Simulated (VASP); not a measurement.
The system is TiO.

```xyz
2
Lattice="3.0543 -0.0506 0.0119 -1.5710 2.6498 -0.0139 0.0127 -0.0099 3.2779" Properties=species:S:1:pos:R:3 pbc="T T T"
Ti    1.5514    0.7598   -0.1028
O    -0.1086   -0.0856    1.4812
```

Base run:

| Item | Value |
| --- | --- |
| Program | VASP 6.6.1 |
| Functional | PBEsol |
| Potentials or basis | VASP PAW PBE potentials, release 64 (Ti_sv, O) |
| Cutoff | 520 eV |
| k mesh | 8 × 8 × 6 |
| Occupations | gaussian, width 0.1 eV |
| Spin | no spin polarisation |

Its results: band gap on the k mesh 0.37 eV, indirect (least direct gap 0.42 eV); pressure -40.1 GPa; largest force 0.349 eV/Å.

Question: After a change of settings the same cell gave: band gap on the k mesh 0.15 eV, indirect (least direct gap 0.33 eV); pressure -40.1 GPa; largest force 0.346 eV/Å. Which change was it?
A. k mesh from 8 × 8 × 6 to 4 × 4 × 4; further incar settings from ALGO = Normal; EDIFF = 1e-06; NBANDS = 16 to ALGO = Normal; EDIFF = 1e-07; NBANDS = 16
B. k mesh from 8 × 8 × 6 to 1 × 1 × 1; further incar settings from ALGO = Normal; EDIFF = 1e-06; NBANDS = 16 to ALGO = Normal; EDIFF = 1e-07; NBANDS = 16
C. k mesh from 8 × 8 × 6 to 4 × 4 × 2
D. k mesh from 8 × 8 × 6 to 6 × 6 × 4

Answer: D.

Caveats: some runs use coarse meshes; the PAW data sets were made with another functional, which shifts forces and pressure a little.

Cost: 7 timed runs behind this (PBEsol single point; inputs of 2 atoms) took 2.6 to 63 s of wall time each (median 11 s), on one MPI rank of Intel Xeon 6975P-C (Granite Rapids). Launch command of the longest: `mpirun -np 1 vasp_std > vasp.out`. The hosts were shared with other jobs, which can slow a run.
